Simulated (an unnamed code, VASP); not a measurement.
Co in VASP and in the unnamed code

The input INCAR:

```
SYSTEM = Co
PREC = Accurate
ENCUT = 520
EDIFF = 1E-7
ISMEAR = -1
SIGMA = 0.1
LREAL = .False.
LASPH = .True.
NELM = 150
ALGO = Normal
ISIF = 2
LWAVE = .False.
LCHARG = .False.
ISPIN = 2
MAGMOM = 1.7 1.7 1.7 1.7 1.7 1.7 1.7
LORBIT = 11
LMAXMIX = 4
LDIPOL = .True.
IDIPOL = 3
DIPOL = 0.5 0.5 0.500
GGA = PE
NBANDS = 44
```

File KPOINTS:

```
Automatic mesh
0
Gamma
  15 15 1
  0 0 0
```

File POSCAR:

```
Co
1.0
    2.4930397862      0.0000000000      0.0000000000
   -1.2465198931      2.1590357875      0.0000000000
    0.0000000000      0.0000000000     28.1108000000
Co
7
Direct
    0.0000000000      0.0000000000      0.2845883337
    0.3333333340      0.6666666660      0.3563922225
    0.0000000000      0.0000000000      0.4281961112
    0.3333333340      0.6666666660      0.5000000000
    0.0000000000      0.0000000000      0.5718038888
    0.3333333340      0.6666666660      0.6436077775
    0.0000000000      0.0000000000      0.7154116663
```

Input for the unnamed code:

```yaml
crystal:
  lattice:
    - [2.4930397862, 0.0, 0.0]
    - [-1.2465198931, 2.1590357875, 0.0]
    - [0.0, 0.0, 28.1108]
  atoms:
    - { symbol: Co, position: [0.0, 0.0, 0.2845883337], spin: 1.7 }
    - { symbol: Co, position: [0.333333334, 0.666666666, 0.3563922225], spin: 1.7 }
    - { symbol: Co, position: [0.0, 0.0, 0.4281961112], spin: 1.7 }
    - { symbol: Co, position: [0.333333334, 0.666666666, 0.5], spin: 1.7 }
    - { symbol: Co, position: [0.0, 0.0, 0.5718038888], spin: 1.7 }
    - { symbol: Co, position: [0.333333334, 0.666666666, 0.6436077775], spin: 1.7 }
    - { symbol: Co, position: [0.0, 0.0, 0.7154116663], spin: 1.7 }
magnetization:
  spin_polarized: true
kpoints:
  mp_grid: { grid: [15, 15, 1] }
scf:
  occupations: { method: fermi_dirac, width: 0.1 }
hamiltonian:
  xc: pbe
  pseudopotentials: { kind: all_electron, lapw: { basis_error: 0.001 } }
output:
  forces: true
  stress: true
  eigenvalues: true
  populations: true
  dos: { projected: true, de: 0.2, e_range: [-14, 8] }
efield:
  axis: 3
  amplitude: 0
  dipole_correction: true
```

Alike in both runs: task single point; functional PBE; k mesh 15 × 15 × 1; occupations fermi-dirac, width 0.1 eV; collinear spin.

|  | VASP | unnamed code |
| --- | --- | --- |
| version | VASP 6.6.1 | unnamed code |
| potentials or method | VASP PAW PBE potentials, release 64 (Co), cutoff 520 eV | all-electron LAPW, scalar-relativistic |

The unnamed code gave:

```
rms of the force components (eV/Å)                            : 0.153
net moment per atom (μB)                                      : 1.66
size of the moment on the site where the two differ most (μB) : 1.80
```

Question: Estimate VASP's values.

Answer: rms of the force components (eV/Å): 0.156; net moment per atom (μB): 1.66; size of the moment on the site where the two differ most (μB): 1.75.

Site moments also hang on the region over which each program counts them. Atom by atom the forces differ by 0.007 eV/Å (rms over components). The unnamed code ran all-electron here, and VASP with PAW potentials.

Run times:

- unnamed code: 6.3 min of wall time on 4 threads of an Arm Neoverse N1, started by `dft run input.yaml --threads 4 --pin off --max-ram 12288MiB --backend cpu --events-out ev --progress --plain --runs-dir out`.

Each time is that of a single run on a shared host, so it is rough. A time includes anything else that the run computed. The unnamed code was a development build. These times show the scale of the cost.
